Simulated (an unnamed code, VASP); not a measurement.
# RuW9 in VASP and in the unnamed code

```xyz
10
Lattice="1.8381 2.5994 0.0000 -3.6761 2.5994 0.0000 0.0000 0.0000 21.0046" Properties=species:S:1:pos:R:3 pbc="T T T"
W     0.0000    0.0000    6.1256
W    -0.9190    2.5994    6.1206
W    -2.7571    3.8991    8.2170
W     0.0000    3.8991    8.3181
W    -0.9190    2.5994   10.5023
W    -2.7571    3.8991   12.7877
W    -1.8381    1.2997   12.6865
W    -3.6761    2.5994   14.8791
W    -0.9190    2.5994   14.8841
Ru   -3.6761    2.5994   10.5023
```

Alike in both runs: functional PBE; k mesh 12 × 8 × 1; occupations methfessel-paxton of order 1, width 0.1 eV; no spin polarisation.

The unnamed code relaxed the structure, and its values are those at the end. VASP's run is a single point on that final structure, the one shown.

```csv
,VASP,unnamed code
version,VASP 6.6.1,unnamed code
potentials or method,"VASP PAW PBE potentials, release 64 (W_sv, Ru_pv), cutoff 520 eV","scalar-relativistic, plane waves, PAW"
valence electrons in the cell,140,142
```

```tsv
	VASP	unnamed code	unnamed code less VASP
gap on the k mesh at the Fermi level (eV)	none	none	-
rms of the force components (eV/Å)	0.013	0.001	-0.0127
```

A gap of «none» marks a metal or a gap that the smearing closes. VASP's potentials hold 140 valence electrons a cell and the unnamed code's 142, so a difference there can come from the potentials and not from the codes. The unnamed code's warnings: vacuum density over bound, xc potential rough in thin density.

Neither program's run includes spin-orbit coupling.

Cost of the runs:

- unnamed code: 260 s of wall time on 4 threads of an Intel Xeon Platinum 8488C (Sapphire Rapids), started by `dft run input.yaml --threads 4 --pin off --max-ram 10240MiB --backend cpu --events-out ev --progress --plain --runs-dir out`.

Each run was timed once on a host shared with other jobs, which can slow it. The unnamed code's time covers its whole relaxation, of 6 steps. The unnamed code was a development build. These times show the scale of the cost.
